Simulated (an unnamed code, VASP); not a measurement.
# GaN: VASP beside the unnamed code

File INCAR:

```
SYSTEM = GaN
  PREC = Accurate
  ENCUT = 520
  EDIFF = 1E-6
  ISMEAR = 0
  SIGMA = 0.05
  LREAL = .False.
  LASPH = .True.
  NELM = 60
  ALGO = Normal
  ISIF = 2
  LWAVE = .False.
  LCHARG = .True.
  GGA = PE
  LELF = .True.
  LVHAR = .True.
  NBANDS = 26
```

KPOINTS

```
regular mesh
0
Gamma
  12 12 6
  0 0 0
```

Contents of POSCAR:

```
GaN
1.0
    3.1799996605      0.0000000000      0.0000000000
   -1.5899998303      2.7539604900      0.0000000000
    0.0000000000      0.0000000000      5.1660000000
Ga N
2 2
Direct
    0.3428095122      0.6666666667      0.0000000000
    0.6761428455      0.3333333333      0.5000000000
    0.2861635170      0.6666666667      0.3750000000
    0.6194968503      0.3333333333      0.8750000000
```

Input for the unnamed code:

```yaml
crystal:
  lattice:
    - [3.1799996605, 0.0, 0.0]
    - [-1.5899998303, 2.75396049, 0.0]
    - [0.0, 0.0, 5.166]
  atoms:
    - { symbol: Ga, position: [0.3428095122, 0.6666666667, 0.0] }
    - { symbol: Ga, position: [0.6761428455, 0.3333333333, 0.5] }
    - { symbol: "N", position: [0.286163517, 0.6666666667, 0.375] }
    - { symbol: "N", position: [0.6194968503, 0.3333333333, 0.875] }
basis:
  ecutwfc: 420
kpoints:
  mp_grid: { grid: [12, 12, 6] }
hamiltonian:
  xc: pbe
scf:
  occupations: { method: gaussian, width: 0.05 }
output:
  forces: true
  stress: true
  eigenvalues: true
```

Change from the starting cell: mode 7 (547.4 1/cm) frozen in, largest displacement -0.150 Å.

Alike in both runs: task single point; functional PBE; k mesh 12 × 12 × 6; occupations gaussian, width 0.05 eV; no spin polarisation.

|  | VASP | unnamed code |
| --- | --- | --- |
| version | VASP 6.6.1 | unnamed code |
| potentials or method | VASP PAW PBE potentials, release 64 (Ga_d, N) | scalar-relativistic, plane waves, PAW |
| plane-wave cutoff (eV) | 520 | 420 |
| valence electrons in the cell | 36 | 36 |

```csv
,VASP,unnamed code,unnamed code less VASP
gap on the k mesh at the Fermi level (eV),1.78,1.78,-0.006
least direct gap on the mesh (eV),1.78,1.78,-0.006
pressure (GPa),10.7,10.8,+0.09
"traceless stress, the component that is largest in VASP (GPa)",-7.87,-8.07,-0.194
rms of the force components (eV/Å),1.465,1.493,+0.0274
```

Atom by atom the forces differ by 0.028 eV/Å (rms over components).

Cost of the runs:

|  | VASP | unnamed code |
| --- | --- | --- |
| wall time | not given | 8.3 s |
| run on | 1 core | 2 threads |
| processor | Intel Xeon Platinum 8559C (Emerald Rapids) | Arm Neoverse V2 |
| launch command | `mpirun -np 1 vasp_std > vasp.out` | `dft run input.yaml --threads 2 --pin off --max-ram 5120MiB --backend cpu --events-out ev --progress --plain --runs-dir out` |

Each time is that of a single run on a host shared with other jobs, which can slow it. A time includes anything else that the run computed. The unnamed code was a development build.
